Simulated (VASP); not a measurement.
Set up this calculation in VASP 6.6.1, as the native input.

```
Task                   : single point
Functional             : LDA
Potentials or basis    : VASP PAW LDA potentials, release 64 (Zn, O)
Cutoff                 : 600 eV
k mesh                 : 9 × 9 × 5
Occupations            : fermi-dirac, width 0.05 eV
Spin                   : no spin polarisation
Dipole correction      : no
Further INCAR settings : ALGO = Normal; EDIFF = 1e-06; NBANDS = 26
```

The structure of ZnO lies in POSCAR:

```
ZnO
1.0
    3.2299240000      0.0000000000      0.0000000000
   -1.6149620000      2.7971960000      0.0000000000
    0.0000000000      0.0000000000      5.2145190000
Zn O
2 2
Direct
    0.6666670000      0.3333330000      0.4985410000
    0.3333330000      0.6666670000      0.9985410000
    0.3333330000      0.6666670000      0.3774590000
    0.6666670000      0.3333330000      0.8774590000
```

These files were run (other wordings do the same):

INCAR

```
SYSTEM = ZnO
  PREC = Accurate
  ENCUT = 600
  EDIFF = 1E-6
  ISMEAR = -1
  SIGMA = 0.05
  LREAL = .False.
  LASPH = .True.
  NELM = 120
  ALGO = Normal
  ISIF = 2
  LWAVE = .False.
  LCHARG = .False.
  GGA = CA
  NBANDS = 26
  GGA_COMPAT = .False.
```

KPOINTS

```
regular mesh
0
Gamma
  9 9 5
  0 0 0
```

Potentials or basis: VASP PAW LDA potentials, release 64 (Zn, O).

Run with:

```sh
$ cat potpaw_LDA.64/Zn/POTCAR potpaw_LDA.64/O/POTCAR > POTCAR
$ mpirun -np 1 vasp_std > vasp.out
```

It gave:

| Item | Value |
| --- | --- |
| Pressure | -4.9 GPa |
| Largest force | 0.004 eV/Å |
| Band gap on the k mesh | 0.75 eV |

Caveat: the cell stands under tension; semilocal functionals underestimate gaps, and a narrow one can read as zero.

It took 51 s on 1 thread of Intel(R) Xeon(R) Processor (Emerald Rapids), on a shared host, peak memory 0.18 GiB.
